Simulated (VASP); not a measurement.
# Ti8CuO16 (a cell with a defect) in VASP: single point with PBE

Aim: the single point of Ti8CuO16 (a cell with a defect) with PBE.

All numbers are computed with VASP 6.6.1; they aren't measurements. Logs are shortened: lines on timing, memory, paths and dates and some standing lists are left out, and cuts for length are marked.

## 1. The cell of the first run

The cell holds a defect, 25 atoms: a = 6.567 Å, b = 6.567 Å, c = 5.927 Å, α = 90.00°, β = 90.00°, γ = 90.00°.

## 2. Single point, PBE

INCAR

```
SYSTEM = Ti8CuO16
PREC     = Accurate       ! precision mode
ENCUT    = 520            ! plane-wave cutoff, eV
EDIFF    = 1E-6           ! SCF threshold, eV
ISMEAR   = -1             ! smearing method
SIGMA    = 0.01           ! smearing width, eV
LREAL    = .FALSE.        ! projectors in reciprocal space
LASPH    = .TRUE.         ! aspherical terms in the spheres
NELM     = 120            ! most SCF steps
ALGO     = Normal         ! electronic algorithm
ISIF     = 2              ! what is computed and relaxed
LWAVE    = .FALSE.        ! write WAVECAR
LCHARG   = .FALSE.        ! write CHGCAR
GGA      = PE             ! functional
NBANDS   = 120            ! bands
NELECT   = 202.0        
GGA_COMPAT= .FALSE.
```

KPOINTS

```
Automatic mesh
0
G
  1 1 1
  0 0 0
```

POSCAR

```
Ti8CuO16
1.0
    4.6435389800      4.6435389800      0.0000000000
   -4.6435389800      4.6435389800      0.0000000000
    0.0000000000      0.0000000000      5.9273749100
Ti O Cu
8 16 1
Direct
    0.0080189570      0.5105856689     -0.0381189123
    0.4897972265     -0.0110107556     -0.0380251757
    0.0052372084      0.0230762757      0.2078106444
    0.4927307256      0.4764125152      0.2078432319
   -0.0368863219      0.4872625053      0.4659973410
    0.5350223913      0.0121748656      0.4660271513
   -0.0023979465     -0.0024975942      0.7187284843
    0.5003003783      0.5021265191      0.7185764593
    0.1939994156      0.4809200143      0.2824141693
    0.7118965079      0.0148954035      0.2429351195
    0.0159453632      0.2089761552     -0.0052663716
    0.4895030385      0.7009278666      0.0320004535
    0.0082413976      0.7986549015      0.0316545767
    0.4820215286      0.2906075651     -0.0054147832
    0.3041292744      0.0186964986      0.2821938630
    0.7861136116      0.4844153761      0.2429773236
    0.2074110067      0.5124771186      0.7594231090
    0.7025070321      0.0043832045      0.7734880051
   -0.0133319868      0.1979175227      0.5129575266
    0.5318906408      0.7141030731      0.5263948057
   -0.0340196449      0.7853117994      0.5267947504
    0.5113680595      0.3016135724      0.5129117503
    0.2904698272     -0.0130583136      0.7595093413
    0.7952846325      0.4951279653      0.7735579631
    0.2488826949      0.7501282008      0.4168209079
```

Potentials or basis: VASP PAW PBE potentials, release 64 (Ti_sv, O, Cu).

On the command line:

```
> cat potpaw_PBE.64/Ti_sv/POTCAR potpaw_PBE.64/O/POTCAR potpaw_PBE.64/Cu/POTCAR > POTCAR
> mpirun -np 1 vasp_gam > vasp.out
```

OUTCAR:

```text
SYSTEM = Ti8CuO16
   PREC = Accurate
   ENCUT = 520
   EDIFF = 1E-6
   ISMEAR = -1
   LREAL = .FALSE.
   LASPH = .TRUE.
   NELM = 120
   ISIF = 2
   GGA = PE
   NELECT = 202.0

 ion  position               nearest neighbor table
   1  0.008  0.511  0.962-  17 1.78  24 1.79  13 1.94  11 1.99  16 2.22   9 2.27
   2  0.490  0.989  0.962-  23 1.78  18 1.79  12 1.94  14 1.99  10 2.22  15 2.26
   3  0.005  0.023  0.208-  11 1.76  13 1.81  10 1.94  15 2.01  19 2.15  25 2.70   7 2.90
   4  0.493  0.476  0.208-  14 1.76  12 1.81  16 1.94   9 2.01  22 2.15  25 2.71   8 2.91
   5  0.963  0.487  0.466-  16 1.76   9 1.87  19 1.93  21 1.99  24 2.13  17 2.37  25 2.57
   6  0.535  0.012  0.466-  10 1.76  15 1.87  22 1.93  20 1.99  18 2.13  23 2.37  25 2.56
   7  0.998  0.998  0.719-  19 1.80  21 1.81  23 1.94  18 1.97  11 2.15  13 2.27   3 2.90
   8  0.500  0.502  0.719-  22 1.80  20 1.81  17 1.94  24 1.96  14 2.15  12 2.27   4 2.91
   9  0.194  0.481  0.282-   5 1.87  25 1.97   4 2.01   1 2.27
  10  0.712  0.015  0.243-   6 1.76   3 1.94   2 2.22
  11  0.016  0.209  0.995-   3 1.76   1 1.99   7 2.15
  12  0.490  0.701  0.032-   4 1.81   2 1.94   8 2.27
  13  0.008  0.799  0.032-   3 1.81   1 1.94   7 2.27
  14  0.482  0.291  0.995-   4 1.76   2 1.99   8 2.15
  15  0.304  0.019  0.282-   6 1.87  25 1.97   3 2.01   2 2.26
  16  0.786  0.484  0.243-   5 1.76   4 1.94   1 2.22
  17  0.207  0.512  0.759-   1 1.78   8 1.94   5 2.37
  18  0.703  0.004  0.773-   2 1.79   7 1.97   6 2.13
  19  0.987  0.198  0.513-   7 1.80   5 1.93   3 2.15
  20  0.532  0.714  0.526-   8 1.81  25 1.98   6 1.99
  21  0.966  0.785  0.527-   7 1.81  25 1.98   5 1.99
  22  0.511  0.302  0.513-   8 1.80   6 1.93   4 2.15
  23  0.290  0.987  0.760-   2 1.78   7 1.94   6 2.37
  24  0.795  0.495  0.774-   1 1.79   8 1.96   5 2.13
  25  0.249  0.750  0.417-  15 1.97   9 1.97  21 1.98  20 1.98   6 2.56   5 2.57   3 2.70   4 2.71

  LATTYP: Found a simple tetragonal cell.
 ALAT       =     6.5669558029
 C/A-ratio  =     0.9026061828

  Lattice vectors:

 A1 = (   4.6435389800,   4.6435389800,   0.0000000000)
 A2 = (  -4.6435389800,   4.6435389800,   0.0000000000)
 A3 = (   0.0000000000,   0.0000000000,   5.9273749100)

Analysis of symmetry for initial positions (statically):
=====================================================================
 Subroutine PRICEL returns:
 Original cell was already a primitive cell.

 Routine SETGRP: Setting up the symmetry group for a
 simple tetragonal supercell.

 Subroutine GETGRP returns: Found  1 space group operations
 (whereof  1 operations were pure point group operations)
 out of a pool of 16 trial point group operations.

The static configuration has the point symmetry C_1 .

Analysis of symmetry for dynamics (positions and initial velocities):
=====================================================================
 Subroutine PRICEL returns:
 Original cell was already a primitive cell.

 Routine SETGRP: Setting up the symmetry group for a
 simple tetragonal supercell.

 Subroutine GETGRP returns: Found  1 space group operations
 (whereof  1 operations were pure point group operations)
 out of a pool of 16 trial point group operations.

The dynamic configuration has the point symmetry C_1 .

 Subroutine INISYM returns: Found  1 space group operations
 (whereof  1 operations are pure point group operations),
 and found     1 'primitive' translations

----------------------------------------------------------------------------------------

                                     Primitive cell

  volume of cell :     255.6175

  direct lattice vectors                    reciprocal lattice vectors
     4.643538980  4.643538980  0.000000000     0.107676495  0.107676495  0.000000000
    -4.643538980  4.643538980  0.000000000    -0.107676495  0.107676495  0.000000000
     0.000000000  0.000000000  5.927374910     0.000000000  0.000000000  0.168708748

  length of vectors
     6.566955803  6.566955803  5.927374910     0.152277559  0.152277559  0.168708748

  position of ions in fractional coordinates (direct lattice)
     0.008018957  0.510585669  0.961881088
     0.489797227  0.988989244  0.961974824
     0.005237208  0.023076276  0.207810644
     0.492730726  0.476412515  0.207843232
     0.963113678  0.487262505  0.465997341
     0.535022391  0.012174866  0.466027151
[... 17 lines left out ...]
     0.795284632  0.495127965  0.773557963
     0.248882695  0.750128201  0.416820908

  ion indices of the primitive-cell ions
   primitive index   ion index
                 1           1
                 2           2
                 3           3
                 4           4
                 5           5
                 6           6
[... 17 lines left out ...]
                24          24
                25          25

----------------------------------------------------------------------------------------

 KPOINTS: Automatic mesh

Automatic generation of k-mesh.
 Grid dimensions read from file:
 generate k-points for:    1    1    1

 Generating k-lattice:

  Cartesian coordinates                     Fractional coordinates (reciprocal lattice)
     0.107676495  0.107676495  0.000000000     1.000000000  0.000000000  0.000000000
    -0.107676495  0.107676495  0.000000000     0.000000000  1.000000000  0.000000000
     0.000000000  0.000000000  0.168708748     0.000000000  0.000000000  1.000000000

  Length of vectors
     0.152277559  0.152277559  0.168708748

  Shift w.r.t. Gamma in fractional coordinates (k-lattice)
     0.000000000  0.000000000  0.000000000

 Subroutine IBZKPT returns following result:
 ===========================================

 Found      1 irreducible k-points:

 Following reciprocal coordinates:
            Coordinates               Weight
  0.000000  0.000000  0.000000      1.000000
   k-points           NKPTS =      1   k-points in BZ     NKDIM =      1   number of bands    NBANDS=    120
   number of dos      NEDOS =    301   number of ions     NIONS =     25
   total plane-waves  NPLWV = 120000
   dimension x,y,z NGX =    50 NGY =   50 NGZ =   48
   dimension x,y,z NGXF=   100 NGYF=  100 NGZF=   96
   ions per type =               8  16   1
   NGX,Y,Z   is equivalent  to a cutoff of  12.66, 12.66, 13.46 a.u.
   NGXF,Y,Z  is equivalent  to a cutoff of  25.32, 25.32, 26.93 a.u.
 SYSTEM =  Ti8CuO16
   PREC   = accura    normal or accurate (medium, high low for compatibility)
   ISTART =      0    job   : 0-new  1-cont  2-samecut
   ICHARG =      2    charge: 1-file 2-atom 10-const
   ISPIN  =      1    spin polarized calculation?
   LNONCOLLINEAR =      F non collinear calculations
   LSORBIT =      F    spin-orbit coupling
   LASPH  =      T    aspherical Exc in radial PAW
   ENCUT  =  520.0 eV  38.22 Ry    6.18 a.u.  12.21 12.21 11.02*2*pi/ulx,y,z
   NELM   =    120;   NELMIN=  2; NELMDL= -5     # of ELM steps
   EDIFF  = 0.1E-05   stopping-criterion for ELM
   LREAL  =      F    real-space projection
   EDIFFG = 0.1E-04   stopping-criterion for IOM
   NSW    =      0    number of steps for IOM
   IBRION =     -1    ionic relax: 0-MD 1-quasi-New 2-CG
   NFREE  =      0    steps in history (QN), initial steepest desc. (CG)
   ISIF   =      2    stress and relaxation
   ISYM   =      2    0-nonsym 1-usesym 2-fastsym
   POTIM  = 0.5000    time-step for ionic-motion
   TEBEG  =    0.0;   TEEND  =   0.0 temperature during run
   PSTRESS=    0.0 pullay stress
   NELECT =     202.0000    total number of electrons
   NUPDOWN=      -1.0000    fix difference up-down
   EMIN   =  10.00;   EMAX   =-10.00  energy-range for DOS
   EFERMI =   0.00;   METHOD = LEGACY
   ISMEAR =    -1;   SIGMA  =   0.01  broadening in eV -4-tet -1-fermi 0-gaus
   EFERMI_NEDOS =   21; number of points for ismear=-14 and -15
   IALGO  =     38    algorithm
   IMIX   =      4    mixing-type and parameters
     AMIX     =   0.40;   BMIX     =  1.00
     AMIX_MAG =   1.60;   BMIX_MAG =  1.00
  volume/ion in A,a.u.               =      10.22        69.00
  Fermi-wavevector in a.u.,A,eV,Ry     =   1.513544  2.860184 31.168442  2.290816
  Thomas-Fermi vector in A             =   2.623321
   LORBIT       =      0    0 simple, 1 ext, 2 COOP (PROOUT), +10 PAW based schemes
   GGA     = PE    functional components
   LHFCALC =     F    Hartree Fock is set to
   AEXX    =    0.0000 exact exchange contribution
   IVDW    =     0    specifies the selected vdW correction
   LEPSILON=     F    determine dielectric tensor
   LRPA    =     F    only Hartree local field effects (RPA)
 non-spin polarized calculation
  energy-cutoff  :      520.00
  volume of cell :      255.62
 maximum number of plane-waves:      3432
 NGX is ok and might be reduce to    50

 number of electron     202.0000018 magnetization

 Free energy of the ion-electron system (eV)
  ---------------------------------------------------
  ext. energy  EPLUGINS =         0.00000000
  ---------------------------------------------------
  free energy    TOTEN  =      -221.81858120 eV

  energy without entropy =     -221.81858120  energy(sigma->0) =     -221.81858120

 E-fermi :   6.4875     XC(G=0): -11.5198

 val. band max:        6.2460062527   @ k =   0.0000   0.0000   0.0000
 cond. band min:       7.4629092235   @ k =   0.0000   0.0000   0.0000
 fundamental gap:      1.2169029708
 Fermi energy:         6.4875472550

 k-point     1 :       0.0000    0.0000    0.0000
  band No.  band energies     occupation
      1     -51.3596      2.00000
      2     -51.3568      2.00000
      3     -51.3453      2.00000
      4     -51.3430      2.00000
      5     -51.2682      2.00000
      6     -51.2651      2.00000
[... 105 lines left out ...]
    112       8.6236      0.00000
    113       8.6342      0.00000
 [bands above 113 left out]

------------------------ aborting loop because EDIFF is reached ----------------------------------------

  FORCE on cell =-STRESS in cart. coord.  units (eV):
  Direction    XX          YY          ZZ          XY          YZ          ZX
  --------------------------------------------------------------------------------------
  -------------------------------------------------------------------------------------
  Total        7.2782704      7.0799830     15.6384585     -0.2317859     -0.0361587      0.0259637
  in kB       45.6192547     44.3764146     98.0198290     -1.4528041     -0.2266381      0.1627373
  external PRESSURE =      62.6718327 kB  Pullay stress =       0.0000000 kB

 VOLUME and BASIS-vectors are now :
 -----------------------------------------------------------------------------
  energy-cutoff  :      520.00
  volume of cell :      255.62
      direct lattice vectors                 reciprocal lattice vectors
     4.643538980  4.643538980  0.000000000     0.107676495  0.107676495  0.000000000
    -4.643538980  4.643538980  0.000000000    -0.107676495  0.107676495  0.000000000
     0.000000000  0.000000000  5.927374910     0.000000000  0.000000000  0.168708748

 POSITION                                       TOTAL-FORCE (eV/Angst)
 -----------------------------------------------------------------------------------
     -2.33369      2.40816      5.70143         0.021468     -0.011068      0.133719
     -2.31802      6.86680      5.70199        -0.019437      0.012240      0.128837
     -0.08284      0.13147      1.23177         0.011180     -0.006228      0.121035
      0.07577      4.50025      1.23196        -0.005803      0.002414      0.121654
      2.20963      6.73488      2.76214         0.004583      0.032576      0.098524
      2.42786      2.54093      2.76232        -0.014625     -0.024123      0.092131
[... 17 lines left out ...]
      1.39379      5.99208      4.58517        -0.033801     -0.035449     -0.045777
     -2.32755      4.63895      2.47065         0.010063     -0.014990      0.007616
 -----------------------------------------------------------------------------------
    total drift:                                0.000935      0.000753      0.005847

  FREE ENERGIE OF THE ION-ELECTRON SYSTEM (eV)
  ---------------------------------------------------
  free  energy   TOTEN  =      -221.8185812049 eV

  energy  without entropy=     -221.8185812049  energy(sigma->0) =     -221.81858120
```

Run time: 1.7 min. Hardware: 1 thread of Intel Xeon 8481C, shared host; peak memory 0.32 GiB.

Results:

```
Free energy   : -221.8186 eV
Largest force : 0.136 eV/Å
```

Forces on the atoms (eV/Å):
```
Ti   0.021 -0.011  0.134
Ti  -0.019  0.012  0.129
Ti   0.011 -0.006  0.121
Ti  -0.006  0.002  0.122
Ti   0.005  0.033  0.099
Ti  -0.015 -0.024  0.092
Ti   0.005 -0.015  0.095
Ti  -0.001 -0.002  0.100
O    0.020 -0.004 -0.034
O    0.030  0.042 -0.089
O   -0.039  0.046 -0.077
O   -0.012  0.021 -0.054
O    0.011 -0.014 -0.036
O    0.038 -0.046 -0.072
O   -0.034  0.010 -0.028
O   -0.032 -0.033 -0.092
O    0.016  0.038 -0.094
O    0.038  0.040 -0.043
O   -0.023  0.023 -0.037
O   -0.004  0.066 -0.030
O    0.003 -0.063 -0.041
O    0.026 -0.028 -0.030
O   -0.017 -0.037 -0.096
O   -0.034 -0.035 -0.046
Cu   0.010 -0.015  0.008
```

Levels at points of the mesh, in eV from the Fermi level:
```csv
k point,band 97,band 98,band 99,band 100,band 101,band 102,band 103,band 104,band 105,band 106
"(0.00, 0.00, 0.00)",-1.64,-1.31,-1.17,-0.92,-0.24,0.98,1.39,1.67,1.73,1.76
```

Caveat: the k points lie up to 1.06 Å⁻¹ apart, too coarse for converged energies, forces and pressures; the cell carries a net charge on a neutralising background, which shifts energy and pressure; the cell is charged against a uniform background, so pressure and absolute levels hang on convention.
